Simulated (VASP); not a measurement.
Write the native input for VASP 6.6.1 that does the following.

* Task: single point
* Functional: LDA
* Potentials or basis: VASP PAW LDA potentials, release 64 (W_sv, Cl)
* Cutoff: 520 eV
* k mesh: 6 × 6 × 6
* Occupations: fermi-dirac, width 0.1 eV
* Spin: no spin polarisation
* Dipole correction: no
* Further INCAR settings: ALGO = Normal; EDIFF = 1e-06; NBANDS = 21

The structure of WCl2 lies in POSCAR:

```
WCl2
1.0
    1.5242553714      2.6400877470      0.0000006589
   -1.5242553714      2.6400877470      0.0000006589
   -1.5242553714      0.8800276306      6.4850706367
W Cl
1 2
Direct
    0.0000000000      0.0000000000      0.0000000000
    0.2453339324      0.5093321353      0.7360017971
    0.7546660676      0.4906678647      0.2639982029
```

The input as run:

INCAR

```
SYSTEM = WCl2
  ALGO = Normal
  EDIFF = 1E-6
  ENCUT = 520
  GGA = CA
  ISIF = 2
  ISMEAR = -1
  LASPH = .True.
  LCHARG = .False.
  LREAL = .False.
  LWAVE = .False.
  NBANDS = 21
  NELM = 100
  PREC = Accurate
  SIGMA = 0.1
```

KPOINTS

```
k-points
0
Gamma
  6 6 6
  0 0 0
```

Potentials or basis: VASP PAW LDA potentials, release 64 (W_sv, Cl).

Run with:

```bash
$ cat potpaw_LDA.64/W_sv/POTCAR potpaw_LDA.64/Cl/POTCAR > POTCAR
$ mpirun -np 1 vasp_std > vasp.out
```

It gave:

* Pressure: 0.6 GPa
* Largest force: 0.077 eV/Å
* Band gap on the k mesh: zero (bands 14 and 15 overlap by 2.20 eV)

Caveat: the k points lie up to 0.40 Å⁻¹ apart, too coarse for converged energies and pressures of a metal; spin-orbit coupling is left out, which moves the levels of the heavy elements.

It took 14 s on 1 thread of Intel Xeon 8481C (shared host), peak memory 0.17 GiB.
